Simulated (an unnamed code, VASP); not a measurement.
# Two plane-wave programs on Si2Mo

The input INCAR:

```
PREC = Accurate
ENCUT = 520
EDIFF = 1E-7
ISMEAR = 0
SIGMA = 0.01
LREAL = False
LASPH = True
NELM = 100
ALGO = Normal
ISIF = 2
LWAVE = False
LCHARG = False
GGA = PS
NBANDS = 43
```

Contents of KPOINTS:

```
regular mesh
0
Gamma
  15 15 8
```

File POSCAR:

```
Si2Mo
1.0
    4.5747399447      0.0000000000      0.0000000000
   -2.2873699723      3.9618410078      0.0000000000
    0.0000000000      0.0000000000      6.5669195758
Si Mo
6 3
Direct
    0.1641667986      0.8358332014      0.8333333333
    0.3283335973      0.1641667986      0.1666666667
    0.8358332014      0.6716664027      0.5000000000
    0.8358332014      0.1641667986      0.8333333333
    0.6716664027      0.8358332014      0.1666666667
    0.1641667986      0.3283335973      0.5000000000
    0.5000000000      0.0000000000      0.5000000000
    0.0000000000      0.5000000000      0.1666666667
    0.5000000000      0.5000000000      0.8333333333
```

Input for the unnamed code:

```yaml
crystal:
  lattice:
    - [4.5747399447, 0.0, 0.0]
    - [-2.2873699723, 3.9618410078, 0.0]
    - [0.0, 0.0, 6.5669195758]
  atoms:
    - { symbol: Si, position: [0.1641667986, 0.8358332014, 0.8333333333] }
    - { symbol: Si, position: [0.3283335973, 0.1641667986, 0.1666666667] }
    - { symbol: Si, position: [0.8358332014, 0.6716664027, 0.5] }
    - { symbol: Si, position: [0.8358332014, 0.1641667986, 0.8333333333] }
    - { symbol: Si, position: [0.6716664027, 0.8358332014, 0.1666666667] }
    - { symbol: Si, position: [0.1641667986, 0.3283335973, 0.5] }
    - { symbol: Mo, position: [0.5, 0.0, 0.5] }
    - { symbol: Mo, position: [0.0, 0.5, 0.1666666667] }
    - { symbol: Mo, position: [0.5, 0.5, 0.8333333333] }
basis:
  ecutwfc: 420
kpoints:
  mp_grid: { grid: [15, 15, 8] }
hamiltonian:
  xc: pbesol
  pseudopotentials: { kind: paw, paw: { folder: soft_1 } }
scf:
  occupations: { method: gaussian, width: 0.01 }
output:
  forces: true
  stress: true
  eigenvalues: true
```

Alike in both runs: task single point; functional PBEsol; k mesh 15 × 15 × 8; occupations gaussian, width 0.01 eV; no spin polarisation.

|  | VASP | unnamed code |
| --- | --- | --- |
| version | VASP 6.6.1 | unnamed code |
| potentials or method | VASP PAW PBE potentials, release 64 (Si, Mo_sv) | scalar-relativistic, plane waves, PAW |
| plane-wave cutoff (eV) | 520 | 420 |
| valence electrons in the cell | 66 | 66 |

```tsv
	VASP	unnamed code	unnamed code less VASP
gap on the k mesh at the Fermi level (eV)	0.08	0.09	+0.003
least direct gap on the mesh (eV)	0.55	0.56	+0.001
pressure (GPa)	0.3	0.0	-0.34
```

VASP's potentials were made for PBE, not for PBEsol, and the unnamed code warns of the same on its side. With one functional, cell and mesh, what is left measures potentials, basis and numerics.

How long it took:

- unnamed code: 5 s of wall time on 4 threads of an AMD EPYC 9R45 (Zen 5), started by `dft run input.yaml --threads 4 --pin off --max-ram 10240MiB --backend cpu --events-out ev --progress --plain --runs-dir out`.

Each run was timed once on a shared host, so it is rough. A time includes anything else that the run computed. The unnamed code was a development build. These times show the scale of the cost.
